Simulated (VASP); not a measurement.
# AlP in VASP: a series of runs

AlP is run at these levels: r2SCAN, PBEsol; tasks: single point.

All numbers are computed with VASP 6.6.1; they aren't measurements. Logs are shortened: lines on timing, memory, paths and dates and some standing lists are left out, and cuts for length are marked.

**1. The cell of the first run**

Symmetry: F-43m, No. 216, cubic system. Conventional cell: a = 5.451 Å, b = 5.451 Å, c = 5.451 Å, α = 90.00°, β = 90.00°, γ = 90.00°. P (site symmetry -43m) has 4 Al at 2.36 Å within 3.1 Å. Within 3.1 Å of Al (site symmetry -43m) lie 4 P at 2.36 Å.

**2. Single point, r2SCAN**

POSCAR

```
AlP
1.0
    0.0000000000      2.7255000000      2.7255000000
    2.7255000000      0.0000000000      2.7255000000
    2.7255000000      2.7255000000      0.0000000000
P Al
1 1
Direct
    0.7500000000      0.7500000000      0.7500000000
    0.0000000000      0.0000000000      0.0000000000
```

INCAR.step1

```
ALGO = Normal
EDIFF = 1E-5
ENCUT = 550
GGA = PE
GGA_COMPAT = F
ISMEAR = -1
LASPH = T
LCHARG = F
LREAL = F
LWAVE = T
NBANDS = 11
NELM = 120
PREC = Accurate
SIGMA = 0.05
```

INCAR.step2

```
ALGO = Normal
EDIFF = 1E-6
ENCUT = 550
GGA_COMPAT = F
ISIF = 2
ISMEAR = -1
ISTART = 1
LASPH = T
LCHARG = T
LELF = T
LMIXTAU = T
LREAL = F
LVHAR = T
LWAVE = F
METAGGA = R2SCAN
NBANDS = 11
NELM = 120
PREC = Accurate
SIGMA = 0.05
```

KPOINTS

```
k-points
0
Gamma
  8 8 8
```

Potentials or basis: VASP PAW PBE potentials, release 64 (P, Al).

Launch:

```sh
$ cat potpaw_PBE.64/P/POTCAR potpaw_PBE.64/Al/POTCAR > POTCAR
$ cp INCAR.step1 INCAR
$ mpirun -np 1 vasp_std > vasp.out
$ cp INCAR.step2 INCAR
$ mpirun -np 1 vasp_std > vasp.out
```

OUTCAR:

```text
EDIFF = 1E-6
   ENCUT = 550
   ISIF = 2
   ISMEAR = -1
   ISTART = 1
   LASPH = T
   LREAL = F
   METAGGA = R2SCAN
   NELM = 120
   PREC = Accurate

 ion  position               nearest neighbor table
   1  0.750  0.750  0.750-   2 2.36   2 2.36   2 2.36   2 2.36
   2  0.000  0.000  0.000-   1 2.36   1 2.36   1 2.36   1 2.36

  LATTYP: Found a face centered cubic cell.
 ALAT       =     5.4510000000

  Lattice vectors:

 A1 = (   0.0000000000,   2.7255000000,   2.7255000000)
 A2 = (   2.7255000000,   0.0000000000,   2.7255000000)
 A3 = (   2.7255000000,   2.7255000000,   0.0000000000)

Analysis of symmetry for initial positions (statically):
=====================================================================
 Subroutine PRICEL returns:
 Original cell was already a primitive cell.

 Routine SETGRP: Setting up the symmetry group for a
 face centered cubic supercell.

 Subroutine GETGRP returns: Found 24 space group operations
 (whereof 24 operations were pure point group operations)
 out of a pool of 48 trial point group operations.

The static configuration has the point symmetry T_d .

Analysis of symmetry for dynamics (positions and initial velocities):
=====================================================================
 Subroutine PRICEL returns:
 Original cell was already a primitive cell.

 Routine SETGRP: Setting up the symmetry group for a
 face centered cubic supercell.

 Subroutine GETGRP returns: Found 24 space group operations
 (whereof 24 operations were pure point group operations)
 out of a pool of 48 trial point group operations.

The dynamic configuration has the point symmetry T_d .

 Subroutine INISYM returns: Found 24 space group operations
 (whereof 24 operations are pure point group operations),
 and found     1 'primitive' translations

----------------------------------------------------------------------------------------

                                     Primitive cell

  volume of cell :      40.4919

  direct lattice vectors                    reciprocal lattice vectors
     0.000000000  2.725500000  2.725500000    -0.183452578  0.183452578  0.183452578
     2.725500000  0.000000000  2.725500000     0.183452578 -0.183452578  0.183452578
     2.725500000  2.725500000  0.000000000     0.183452578  0.183452578 -0.183452578

  length of vectors
     3.854439064  3.854439064  3.854439064     0.317749185  0.317749185  0.317749185

  position of ions in fractional coordinates (direct lattice)
     0.750000000  0.750000000  0.750000000
     0.000000000  0.000000000  0.000000000

  ion indices of the primitive-cell ions
[... 85 lines left out ...]
   PSTRESS=    0.0 pullay stress
   NELECT =       8.0000    total number of electrons
   NUPDOWN=      -1.0000    fix difference up-down
   EMIN   =  10.00;   EMAX   =-10.00  energy-range for DOS
   EFERMI =   0.00;   METHOD = LEGACY
   ISMEAR =    -1;   SIGMA  =   0.05  broadening in eV -4-tet -1-fermi 0-gaus
   EFERMI_NEDOS =   21; number of points for ismear=-14 and -15
   IALGO  =     38    algorithm
   IMIX   =      4    mixing-type and parameters
     AMIX     =   0.40;   BMIX     =  1.00
     AMIX_MAG =   1.60;   BMIX_MAG =  1.00
  volume/ion in A,a.u.               =      20.25       136.63
  Fermi-wavevector in a.u.,A,eV,Ry     =   0.953488  1.801831 12.369596  0.909140
  Thomas-Fermi vector in A             =   2.082148
   LORBIT       =      0    0 simple, 1 ext, 2 COOP (PROOUT), +10 PAW based schemes
   METAGGA = R2SCAN    functional components
   LHFCALC =     F    Hartree Fock is set to
   AEXX    =    0.0000 exact exchange contribution
   IVDW    =     0    specifies the selected vdW correction
   LEPSILON=     F    determine dielectric tensor
   LRPA    =     F    only Hartree local field effects (RPA)
 non-spin polarized calculation
  energy-cutoff  :      550.00
  volume of cell :       40.49
 maximum number of plane-waves:      1243
 NGX is ok and might be reduce to    30
   NGX = 15   NGY = 15   NGZ = 15

 number of electron       7.9999999 magnetization

 Free energy of the ion-electron system (eV)
  ---------------------------------------------------
  ext. energy  EPLUGINS =         0.00000000
  ---------------------------------------------------
  free energy    TOTEN  =       -17.20798443 eV

  energy without entropy =      -17.20798443  energy(sigma->0) =      -17.20798443

 E-fermi :   5.4188     XC(G=0):  -9.6504

 val. band max:        4.4525588817   @ k =   0.0000   0.0000   0.0000
 cond. band min:       6.3533906370   @ k =   0.5000   0.5000   0.0000
 fundamental gap:      1.9008317553
 Fermi energy:         5.4187741416

 k-point     1 :       0.0000    0.0000    0.0000
  band No.  band energies     occupation
      1      -7.5656      2.00000
      2       4.4526      2.00000
      3       4.4526      2.00000
      4       4.4526      2.00000
      5       8.5014      0.00000
      6       9.4366      0.00000
      7       9.4366      0.00000
      8       9.4366      0.00000
      9      13.7685      0.00000
     10      13.7685      0.00000
     11      15.6917      0.00000
[... 309 lines left out ...]
 k-point    24 :      -0.3750    0.2500    0.1250
  band No.  band energies     occupation
      1      -5.4797      2.00000
      2      -0.8589      2.00000
      3       1.7920      2.00000
      4       2.9181      2.00000
      5       8.8249      0.00000
      6       9.4638      0.00000
      7      11.9039      0.00000
      8      12.7589      0.00000
      9      14.1694      0.00000
     10      16.7102      0.00000
     11      18.0638      0.00000

 [... further k-points ...]

------------------------ aborting loop because EDIFF is reached ----------------------------------------

  FORCE on cell =-STRESS in cart. coord.  units (eV):
  Direction    XX          YY          ZZ          XY          YZ          ZX
  --------------------------------------------------------------------------------------
  -------------------------------------------------------------------------------------
  Total        0.2785331      0.2785331      0.2785331      0.0000000      0.0000000      0.0000000
  in kB       11.0209462     11.0209462     11.0209462      0.0000000      0.0000000      0.0000000
  external PRESSURE =      11.0209462 kB  Pullay stress =       0.0000000 kB

 VOLUME and BASIS-vectors are now :
 -----------------------------------------------------------------------------
  energy-cutoff  :      550.00
  volume of cell :       40.49
      direct lattice vectors                 reciprocal lattice vectors
     0.000000000  2.725500000  2.725500000    -0.183452578  0.183452578  0.183452578
     2.725500000  0.000000000  2.725500000     0.183452578 -0.183452578  0.183452578
     2.725500000  2.725500000  0.000000000     0.183452578  0.183452578 -0.183452578

 POSITION                                       TOTAL-FORCE (eV/Angst)
 -----------------------------------------------------------------------------------
      4.08825      4.08825      4.08825         0.000000      0.000000     -0.000000
      0.00000      0.00000      0.00000        -0.000000     -0.000000      0.000000
 -----------------------------------------------------------------------------------
    total drift:                                0.000000      0.000000      0.000000

  FREE ENERGIE OF THE ION-ELECTRON SYSTEM (eV)
  ---------------------------------------------------
  free  energy   TOTEN  =       -17.2079844277 eV

  energy  without entropy=      -17.2079844276  energy(sigma->0) =      -17.20798443
```

OSZICAR.step1:

```text
N       E                     dE             d eps       ncg     rms          rms(c)
DAV:   1     0.119820372052E+02    0.11982E+02   -0.30825E+03   638   0.569E+02
DAV:   2    -0.973863424471E+01   -0.21721E+02   -0.20466E+02   784   0.919E+01
DAV:   3    -0.107117177556E+02   -0.97308E+00   -0.97072E+00   813   0.184E+01
DAV:   4    -0.107190410508E+02   -0.73233E-02   -0.73223E-02   747   0.187E+00
DAV:   5    -0.107191680117E+02   -0.12696E-03   -0.12696E-03   812   0.243E-01    0.454E+00
DAV:   6    -0.104102129306E+02    0.30896E+00   -0.61101E-01   716   0.291E+00    0.289E+00
DAV:   7    -0.103664636114E+02    0.43749E-01   -0.22208E-01   776   0.192E+00    0.145E+00
DAV:   8    -0.103668665302E+02   -0.40292E-03   -0.15467E-02   748   0.609E-01    0.235E-01
DAV:   9    -0.103667694437E+02    0.97086E-04   -0.75577E-04   737   0.150E-01    0.921E-02
DAV:  10    -0.103669211119E+02   -0.15167E-03   -0.21812E-04   713   0.780E-02    0.106E-02
DAV:  11    -0.103669271795E+02   -0.60676E-05   -0.24007E-05   804   0.231E-02
   1 F= -.10366927E+02 E0= -.10366927E+02  d E =-.375235E-08
```

Wall time 29 s (1 thread of Intel Xeon 6975P-C (Granite Rapids), shared host); peak memory 0.17 GiB.

What came out:

- Free energy: -17.2080 eV
- Pressure: 1.1 GPa
- Band gap on the k mesh: 1.90 eV (least direct gap 4.05 eV)

Caveat: the PAW data sets were made with another functional, which shifts forces and pressure a little.

**3. Single point, PBEsol (atoms moved at random)**

INCAR

```
GGA = PS
ISMEAR = 0
SIGMA = 0.03
LWAVE = F
LCHARG = F
ISIF = 2
ISYM = 0
PREC = Accurate
LASPH = T
LREAL = F
ALGO = Normal
EDIFF = 1E-6
NELM = 120
GGA_COMPAT = F
ENCUT = 410
EFERMI = MIDGAP
```

KPOINTS

```
k-points
0
Gamma
  1 1 1
```

POSCAR

```
AlP
1.0
    0.0000000000      8.1765000000      8.1765000000
    8.1765000000      0.0000000000      8.1765000000
    5.4510000000      5.4510000000      0.0000000000
P Al
18 18
Direct
    0.2484590000      0.2516800000      0.3685660000
    0.2475380000      0.2488070000      0.8790930000
    0.2519220000      0.5790630000      0.3781930000
    0.2553220000      0.5759770000      0.8787110000
    0.2506960000      0.9156480000      0.3760070000
    0.2485020000      0.9160590000      0.8816060000
    0.5828770000      0.2439590000      0.3785220000
    0.5801370000      0.2525350000      0.8703710000
    0.5841510000      0.5824290000      0.3752650000
    0.5820590000      0.5833700000      0.8795600000
    0.5812720000      0.9170890000      0.3784660000
    0.5856410000      0.9208520000      0.8667490000
    0.9167810000      0.2484280000      0.3809430000
    0.9185020000      0.2464060000      0.8731510000
    0.9183560000      0.5809290000      0.3782150000
    0.9165630000      0.5789930000      0.8809490000
    0.9169960000      0.9160110000      0.3752520000
    0.9162800000      0.9191330000      0.8717320000
   -0.0082520000      0.0027920000      0.0090820000
    0.0031430000     -0.0050850000      0.4974840000
    0.0054440000      0.3317520000     -0.0017050000
   -0.0018440000      0.3309750000      0.5025060000
   -0.0033720000      0.6680610000     -0.0015100000
   -0.0014510000      0.6675250000      0.5031470000
    0.3336760000     -0.0029450000      0.0102190000
    0.3299910000      0.0023510000      0.5012740000
    0.3320250000      0.3331640000     -0.0003370000
    0.3342040000      0.3322510000      0.5011860000
    0.3326950000      0.6679740000      0.0055690000
    0.3331380000      0.6670720000      0.4995910000
    0.6683350000      0.0033790000     -0.0114780000
    0.6668740000     -0.0027980000      0.5050540000
    0.6626180000      0.3315600000     -0.0000390000
    0.6717850000      0.3298500000      0.4977590000
    0.6677410000      0.6652300000     -0.0040240000
    0.6634560000      0.6765420000      0.4884000000
```

Potentials or basis: VASP PAW PBE potentials, release 64 (P, Al).

Launch:

```sh
$ cat potpaw_PBE.64/P/POTCAR potpaw_PBE.64/Al/POTCAR > POTCAR
$ mpirun -np 8 vasp_std > vasp.out
```

OUTCAR:

```text
GGA = PS
   ISMEAR = 0
   ISIF = 2
   ISYM = 0
   PREC = Accurate
   LASPH = T
   LREAL = F
   EDIFF = 1E-6
   NELM = 120
   ENCUT = 410
   EFERMI = MIDGAP

 ion  position               nearest neighbor table
   1  0.248  0.252  0.369-  27 2.32  26 2.35  22 2.36  28 2.41
   2  0.248  0.249  0.879-  21 2.29  27 2.35  25 2.38  28 2.38
   3  0.252  0.579  0.378-  28 2.33  29 2.35  30 2.36  24 2.39
   4  0.255  0.576  0.879-  27 2.29  30 2.39  29 2.40  23 2.44
   5  0.251  0.916  0.376-  25 2.30  20 2.34  30 2.35  26 2.36
   6  0.249  0.916  0.882-  29 2.34  25 2.38  26 2.39  19 2.42
[... 28 lines left out ...]
  35  0.668  0.665  0.996-  10 2.32  16 2.35   9 2.39  12 2.41
  36  0.663  0.677  0.488-  11 2.27   9 2.35  15 2.41  10 2.46

IMPORTANT INFORMATION: All symmetrisations will be switched off!
NOSYMM: (Re-)initialisation of all symmetry stuff for point group C_1.

----------------------------------------------------------------------------------------

                                     Primitive cell

  volume of cell :     728.8549

  direct lattice vectors                    reciprocal lattice vectors
[... 195 lines left out ...]
      1      -6.8968      2.00000
      2      -5.8464      2.00000
      3      -5.7875      2.00000
      4      -5.7678      2.00000
      5      -5.7179      2.00000
      6      -5.3944      2.00000
[... 76 lines left out ...]
     83       7.5892      0.00000
     84       7.6145      0.00000
 [bands above 84 left out]

------------------------ aborting loop because EDIFF is reached ----------------------------------------

  FORCE on cell =-STRESS in cart. coord.  units (eV):
  Direction    XX          YY          ZZ          XY          YZ          ZX
  --------------------------------------------------------------------------------------
  -------------------------------------------------------------------------------------
  Total       19.6484634     19.5491076     -3.9526017     11.6304333      1.7615527      4.0108888
  in kB       43.1914830     42.9730778     -8.6886555     25.5661550      3.8722658      8.8167829
  external PRESSURE =      25.8253018 kB  Pullay stress =       0.0000000 kB

 VOLUME and BASIS-vectors are now :
 -----------------------------------------------------------------------------
  energy-cutoff  :      410.00
  volume of cell :      728.85
      direct lattice vectors                 reciprocal lattice vectors
     0.000000000  8.176500000  8.176500000    -0.061150859  0.061150859  0.061150859
     8.176500000  0.000000000  8.176500000     0.061150859 -0.061150859  0.061150859
     5.451000000  5.451000000  0.000000000     0.091726289  0.091726289 -0.091726289

 POSITION                                       TOTAL-FORCE (eV/Angst)
 -----------------------------------------------------------------------------------
      4.06691      4.04058      4.08939         0.381997      0.478823     -0.084852
      6.82631      6.81593      4.05836        -0.466340      0.275557      0.224021
      6.79624      4.12137      6.79455         0.452905     -0.217237     -0.020936
      9.49933      6.87749      6.79712         0.724229     -0.749372      0.293143
      9.53641      4.09943      9.53661         0.173141      0.285988     -0.187418
     12.29579      6.83751      9.52203         0.196340     -0.313406     -0.051653
[... 28 lines left out ...]
     10.86832     10.88885     10.89904         0.500968      0.187111      0.091517
      8.19401      8.08702     10.95649        -0.306002      1.076158     -0.566534
 -----------------------------------------------------------------------------------
    total drift:                                0.000157     -0.000315     -0.000242

  FREE ENERGIE OF THE ION-ELECTRON SYSTEM (eV)
  ---------------------------------------------------
  free  energy   TOTEN  =      -188.4237929611 eV

  energy  without entropy=     -188.4237929611  energy(sigma->0) =     -188.42379296
```

OSZICAR:

```text
N       E                     dE             d eps       ncg     rms          rms(c)
DAV:   1     0.380678703301E+03    0.38068E+03   -0.47372E+04   192   0.102E+03
DAV:   2    -0.148561975738E+03   -0.52924E+03   -0.49544E+03   232   0.166E+02
DAV:   3    -0.195815164600E+03   -0.47253E+02   -0.46619E+02   240   0.480E+01
DAV:   4    -0.196834824531E+03   -0.10197E+01   -0.10145E+01   224   0.852E+00
DAV:   5    -0.196866379973E+03   -0.31555E-01   -0.31513E-01   248   0.149E+00    0.193E+01
DAV:   6    -0.189707892997E+03    0.71585E+01   -0.12792E+01   200   0.653E+00    0.124E+01
DAV:   7    -0.188461972475E+03    0.12459E+01   -0.54527E+00   216   0.440E+00    0.521E+00
DAV:   8    -0.188421721538E+03    0.40251E-01   -0.45540E-01   200   0.150E+00    0.766E-01
DAV:   9    -0.188422919683E+03   -0.11981E-02   -0.21927E-02   232   0.371E-01    0.275E-01
DAV:  10    -0.188423585054E+03   -0.66537E-03   -0.26032E-03   200   0.122E-01    0.918E-02
DAV:  11    -0.188423761873E+03   -0.17682E-03   -0.34149E-04   240   0.470E-02    0.666E-02
DAV:  12    -0.188423782691E+03   -0.20819E-04   -0.32216E-05   224   0.145E-02    0.221E-02
DAV:  13    -0.188423791997E+03   -0.93061E-05   -0.15399E-05   208   0.111E-02    0.109E-02
DAV:  14    -0.188423792961E+03   -0.96397E-06   -0.99428E-07   112   0.258E-03
   1 F= -.18842379E+03 E0= -.18842379E+03  d E =0.000000E+00
```

Run time: 29 s. Hardware: 8 MPI ranks of AMD EPYC 7R43 (Zen 3), shared host; peak memory 0.21 GiB.

Results:

```yaml
Free_energy: -188.4238 eV
Pressure: 2.6 GPa
Largest_force: 1.254 eV/Å
Band_gap_on_the_k_mesh: 1.90 eV
```

Forces on the atoms (eV/Å):
```
P    0.382  0.479 -0.085
P   -0.466  0.276  0.224
P    0.453 -0.217 -0.021
P    0.724 -0.749  0.293
P    0.173  0.286 -0.187
P    0.196 -0.313 -0.052
P    0.088 -0.031  0.422
P   -0.089  0.177 -0.066
P   -0.176 -0.209  0.047
P   -0.548 -0.451  0.032
P    0.034 -0.699  0.512
P    0.190  0.485 -0.804
P   -0.774 -0.191 -0.050
P    0.813 -0.074  0.048
P    0.191 -0.453 -0.042
P   -0.065 -0.347  0.196
P    0.177  0.098 -0.353
P   -0.109  0.197 -0.140
Al  -0.905  0.196  0.397
Al   0.525 -0.118  0.274
Al   0.219 -0.288 -0.738
Al   0.091  0.090  0.388
Al  -0.023  0.691  0.269
Al  -0.349  0.251 -0.073
Al  -0.450 -0.557  0.339
Al   0.126  0.316  0.020
Al  -0.262  0.003 -0.081
Al  -0.227 -0.071 -0.327
Al  -0.379 -0.140 -0.100
Al  -0.132  0.406 -0.166
Al   0.452  0.363 -0.190
Al  -0.372 -0.401  0.217
Al   0.121  0.267  0.397
Al   0.176 -0.534 -0.129
Al   0.501  0.187  0.092
Al  -0.306  1.076 -0.567
```

Stress tensor (GPa, compression positive):
```
 4.32  2.56  0.88
 2.56  4.30  0.39
 0.88  0.39 -0.87
```

Caveat: the k points lie up to 0.84 Å⁻¹ apart; the cell differs from its parent crystal (atoms moved at random); the PAW data sets were made with another functional, which shifts forces and pressure a little; an odd mesh through Γ misses points on the zone boundary, where band edges can lie.
